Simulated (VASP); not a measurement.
# Ca (Im-3m) in VASP: electric field gradients with PBE

Aim: the electric field gradients of Ca with PBE.

Everything below comes from runs of VASP 6.6.1. Logs are shortened: lines on timing, memory, paths and dates and some standing lists are left out, and cuts for length are marked.

## Step 1: The cell of the first run

It takes space group Im-3m (No. 229, cubic). Conventional cell: a = 4.467 Å, b = 4.467 Å, c = 4.467 Å, α = 90.00°, β = 90.00°, γ = 90.00°. Ca (site symmetry m-3m) has 14 Ca at 3.87 to 4.47 Å within 5.1 Å.

This isn't the form of Ca at room conditions, which is fcc.

## Step 2: Electric field gradients, PBE (44.56 Å³/atom)

Input file INCAR:

```
SYSTEM = Ca
PREC = Accurate
ENCUT = 520
EDIFF = 1E-8
ISMEAR = -1
SIGMA = 0.08
LREAL = .False.
LASPH = .True.
NELM = 80
ALGO = Normal
ISIF = 2
LWAVE = .False.
LCHARG = .False.
GGA = PE
LEFG = .True.
NBANDS = 11
```

Input file KPOINTS:

```
regular mesh
0
Gamma
  13 13 13
  0 0 0
```

Input file POSCAR:

```
Ca
1.0
   -2.2333680534      2.2333680534      2.2333680534
    2.2333680534     -2.2333680534      2.2333680534
    2.2333680534      2.2333680534     -2.2333680534
Ca
1
Direct
    0.0000000000      0.0000000000      0.0000000000
```

Potentials or basis: VASP PAW PBE potentials, release 64 (Ca_sv).

Command:

```bash
$ cat potpaw_PBE.64/Ca_sv/POTCAR > POTCAR
$ mpirun -np 1 vasp_std > vasp.out
```

OUTCAR:

```text
SYSTEM = Ca
   PREC = Accurate
   ENCUT = 520
   EDIFF = 1E-8
   ISMEAR = -1
   LREAL = .False.
   LASPH = .True.
   NELM = 80
   ISIF = 2
   GGA = PE

 ion  position               nearest neighbor table
   1  0.000  0.000  0.000-

  LATTYP: Found a body centered cubic cell.
 ALAT       =     4.4667361068

  Lattice vectors:

 A1 = (  -2.2333680534,   2.2333680534,   2.2333680534)
 A2 = (   2.2333680534,  -2.2333680534,   2.2333680534)
 A3 = (   2.2333680534,   2.2333680534,  -2.2333680534)

Analysis of symmetry for initial positions (statically):
=====================================================================
 Subroutine PRICEL returns:
 Original cell was already a primitive cell.

 Routine SETGRP: Setting up the symmetry group for a
 body centered cubic supercell.

 Subroutine GETGRP returns: Found 48 space group operations
 (whereof 48 operations were pure point group operations)
 out of a pool of 48 trial point group operations.

The static configuration has the point symmetry O_h .

Analysis of symmetry for dynamics (positions and initial velocities):
=====================================================================
 Subroutine PRICEL returns:
 Original cell was already a primitive cell.

 Routine SETGRP: Setting up the symmetry group for a
 body centered cubic supercell.

 Subroutine GETGRP returns: Found 48 space group operations
 (whereof 48 operations were pure point group operations)
 out of a pool of 48 trial point group operations.

The dynamic configuration has the point symmetry O_h .

 Subroutine INISYM returns: Found 48 space group operations
 (whereof 48 operations are pure point group operations),
 and found     1 'primitive' translations

----------------------------------------------------------------------------------------

                                     Primitive cell

  volume of cell :      44.5596

  direct lattice vectors                    reciprocal lattice vectors
    -2.233368053  2.233368053  2.233368053     0.000000000  0.223877117  0.223877117
     2.233368053 -2.233368053  2.233368053     0.223877117  0.000000000  0.223877117
     2.233368053  2.233368053 -2.233368053     0.223877117  0.223877117  0.000000000

  length of vectors
     3.868306940  3.868306940  3.868306940     0.316610055  0.316610055  0.316610055

  position of ions in fractional coordinates (direct lattice)
     0.000000000  0.000000000  0.000000000

  ion indices of the primitive-cell ions
   primitive index   ion index
                 1           1

----------------------------------------------------------------------------------------

 KPOINTS: regular mesh

Automatic generation of k-mesh.
 Grid dimensions read from file:
 generate k-points for:   13   13   13

 Generating k-lattice:

  Cartesian coordinates                     Fractional coordinates (reciprocal lattice)
     0.000000000  0.017221317  0.017221317     0.076923077  0.000000000  0.000000000
     0.017221317  0.000000000  0.017221317     0.000000000  0.076923077  0.000000000
     0.017221317  0.017221317  0.000000000     0.000000000  0.000000000  0.076923077

  Length of vectors
     0.024354620  0.024354620  0.024354620

  Shift w.r.t. Gamma in fractional coordinates (k-lattice)
     0.000000000  0.000000000  0.000000000

 Subroutine IBZKPT returns following result:
 ===========================================

 Found     84 irreducible k-points:

 Following reciprocal coordinates:
            Coordinates               Weight
  0.000000  0.000000  0.000000      1.000000
  0.076923  0.000000  0.000000     12.000000
  0.153846  0.000000  0.000000     12.000000
  0.230769  0.000000  0.000000     12.000000
  0.307692  0.000000  0.000000     12.000000
  0.384615  0.000000  0.000000     12.000000
[... 16 lines left out ...]
  0.153846  0.076923  0.076923     24.000000
  0.230769  0.076923  0.076923     24.000000
 [... further k-points ...]
   k-points           NKPTS =     84   k-points in BZ     NKDIM =     84   number of bands    NBANDS=     11
   number of dos      NEDOS =    301   number of ions     NIONS =      1
   total plane-waves  NPLWV =  27000
   dimension x,y,z NGX =    30 NGY =   30 NGZ =   30
   dimension x,y,z NGXF=    60 NGYF=   60 NGZF=   60
   ions per type =               1
   NGX,Y,Z   is equivalent  to a cutoff of  12.89, 12.89, 12.89 a.u.
   NGXF,Y,Z  is equivalent  to a cutoff of  25.79, 25.79, 25.79 a.u.
 SYSTEM =  Ca
   PREC   = accura    normal or accurate (medium, high low for compatibility)
   ISTART =      0    job   : 0-new  1-cont  2-samecut
   ICHARG =      2    charge: 1-file 2-atom 10-const
   ISPIN  =      1    spin polarized calculation?
   LNONCOLLINEAR =      F non collinear calculations
   LSORBIT =      F    spin-orbit coupling
   LASPH  =      T    aspherical Exc in radial PAW
   ENCUT  =  520.0 eV  38.22 Ry    6.18 a.u.   7.19  7.19  7.19*2*pi/ulx,y,z
   NELM   =     80;   NELMIN=  2; NELMDL= -5     # of ELM steps
   EDIFF  = 0.1E-07   stopping-criterion for ELM
   LREAL  =      F    real-space projection
   EDIFFG = 0.1E-06   stopping-criterion for IOM
   NSW    =      0    number of steps for IOM
   IBRION =     -1    ionic relax: 0-MD 1-quasi-New 2-CG
   NFREE  =      0    steps in history (QN), initial steepest desc. (CG)
   ISIF   =      2    stress and relaxation
   ISYM   =      2    0-nonsym 1-usesym 2-fastsym
   POTIM  = 0.5000    time-step for ionic-motion
   TEBEG  =    0.0;   TEEND  =   0.0 temperature during run
   PSTRESS=    0.0 pullay stress
   NELECT =      10.0000    total number of electrons
   NUPDOWN=      -1.0000    fix difference up-down
   EMIN   =  10.00;   EMAX   =-10.00  energy-range for DOS
   EFERMI =   0.00;   METHOD = LEGACY
   ISMEAR =    -1;   SIGMA  =   0.08  broadening in eV -4-tet -1-fermi 0-gaus
   EFERMI_NEDOS =   21; number of points for ismear=-14 and -15
   IALGO  =     38    algorithm
   IMIX   =      4    mixing-type and parameters
     AMIX     =   0.40;   BMIX     =  1.00
     AMIX_MAG =   1.60;   BMIX_MAG =  1.00
  volume/ion in A,a.u.               =      44.56       300.70
  Fermi-wavevector in a.u.,A,eV,Ry     =   0.994858  1.880009 13.466270  0.989743
  Thomas-Fermi vector in A             =   2.126838
   LORBIT       =      0    0 simple, 1 ext, 2 COOP (PROOUT), +10 PAW based schemes
   GGA     = PE    functional components
   LHFCALC =     F    Hartree Fock is set to
   AEXX    =    0.0000 exact exchange contribution
   IVDW    =     0    specifies the selected vdW correction
   LEPSILON=     F    determine dielectric tensor
   LRPA    =     F    only Hartree local field effects (RPA)
 non-spin polarized calculation
  energy-cutoff  :      520.00
  volume of cell :       44.56
 maximum number of plane-waves:      1216
 NGX is ok and might be reduce to    30
   NGX = 15   NGY = 15   NGZ = 15

 number of electron      10.0000002 magnetization

 Free energy of the ion-electron system (eV)
  ---------------------------------------------------
  ext. energy  EPLUGINS =         0.00000000
  ---------------------------------------------------
  free energy    TOTEN  =        -1.92389063 eV

  energy without entropy =       -1.89221820  energy(sigma->0) =       -1.90805442

 E-fermi :   1.7923     XC(G=0):  -7.5690

 val. band max:        1.7687976420   @ k =  -0.4615  -0.4615   0.1538
 cond. band min:       1.7934307008   @ k =   0.3846   0.1538   0.0769
 fundamental gap:      0.0246330588
 Fermi energy:         1.7922843910

 k-point     1 :       0.0000    0.0000    0.0000
  band No.  band energies     occupation
      1     -40.3924      2.00000
      2     -21.3139      2.00000
      3     -21.3139      2.00000
      4     -21.3139      2.00000
      5      -2.1737      2.00000
      6       4.0134      0.00000
      7       4.0134      0.00000
      8       4.0134      0.00000
      9       5.0102      0.00000
     10       5.0102      0.00000
     11      11.7265      0.00000

 k-point     2 :       0.0769    0.0000    0.0000
  band No.  band energies     occupation
      1     -40.3918      2.00000
      2     -21.3206      2.00000
      3     -21.3161      2.00000
      4     -21.3139      2.00000
      5      -2.0713      2.00000
      6       3.9510      0.00000
      7       3.9747      0.00000
      8       4.0891      0.00000
      9       4.9369      0.00000
     10       5.0119      0.00000
     11      11.5699      0.00000
[... 295 lines left out ...]
 k-point    24 :       0.2308    0.0769    0.0769
  band No.  band energies     occupation
      1     -40.3842      2.00000
      2     -21.3950      2.00000
      3     -21.3392      2.00000
      4     -21.3194      2.00000
      5      -0.4709      2.00000
      6       2.8914      0.00000
      7       3.1909      0.00000
      8       4.9543      0.00000
      9       5.1382      0.00000
     10       5.3049      0.00000
     11       8.2415      0.00000

 [... further k-points ...]
[... 5 lines left out ...]
  --------------------------------------------------------------------------------------
  -------------------------------------------------------------------------------------
  Total       -0.2367286     -0.2367286     -0.2367286      0.0000000      0.0000000     -0.0000000
  in kB       -8.5117790     -8.5117790     -8.5117790      0.0000000      0.0000000     -0.0000000
  external PRESSURE =      -8.5117790 kB  Pullay stress =       0.0000000 kB

 VOLUME and BASIS-vectors are now :
 -----------------------------------------------------------------------------
  energy-cutoff  :      520.00
  volume of cell :       44.56
      direct lattice vectors                 reciprocal lattice vectors
    -2.233368053  2.233368053  2.233368053     0.000000000  0.223877117  0.223877117
     2.233368053 -2.233368053  2.233368053     0.223877117  0.000000000  0.223877117
     2.233368053  2.233368053 -2.233368053     0.223877117  0.223877117  0.000000000

 POSITION                                       TOTAL-FORCE (eV/Angst)
 -----------------------------------------------------------------------------------
      0.00000      0.00000      0.00000        -0.000000      0.000000     -0.000000
 -----------------------------------------------------------------------------------
    total drift:                               -0.000000     -0.000000      0.000000

  FREE ENERGIE OF THE ION-ELECTRON SYSTEM (eV)
  ---------------------------------------------------
  free  energy   TOTEN  =        -1.9238906349 eV

  energy  without entropy=       -1.8922182028  energy(sigma->0) =       -1.90805442

 Electric field gradients (V/A^2)
---------------------------------------------------------------------
 ion       V_xx      V_yy      V_zz      V_xy      V_xz      V_yz
---------------------------------------------------------------------
   1      -0.000    -0.000    -0.000     0.001     0.001     0.001
---------------------------------------------------------------------

 Electric field gradients after diagonalization (V/A^2)
 (convention: |V_zz| > |V_xx| > |V_yy|)
----------------------------------------------------------------------
 ion       V_xx      V_yy      V_zz     asymmetry (V_yy - V_xx)/ V_zz
----------------------------------------------------------------------
   1      -0.001    -0.001     0.001       0.000
----------------------------------------------------------------------

           NMR quadrupolar parameters

 Cq : quadrupolar parameter    Cq=e*Q*V_zz/h
 eta: asymmetry parameters     (V_yy - V_xx)/ V_zz
 Q  : nuclear electric quadrupole moment in mb (millibarn)
----------------------------------------------------------------------
 ion       Cq(MHz)       eta       Q (mb)
----------------------------------------------------------------------
   1       0.000       0.000       1.000
----------------------------------------------------------------------
```

It took 33 s on 1 thread of Intel Xeon Platinum 8375C at 2.90GHz (Ice Lake), shared host; peak memory 0.19 GiB.

Results:

| Property | Result |
| --- | --- |
| Free energy | -1.9239 eV |
| Pressure | -0.9 GPa |
| Band gap on the k mesh | zero (bands 5 and 6 overlap by 0.25 eV) |
| Largest electric field gradient by atom | zero within the noise of the run |
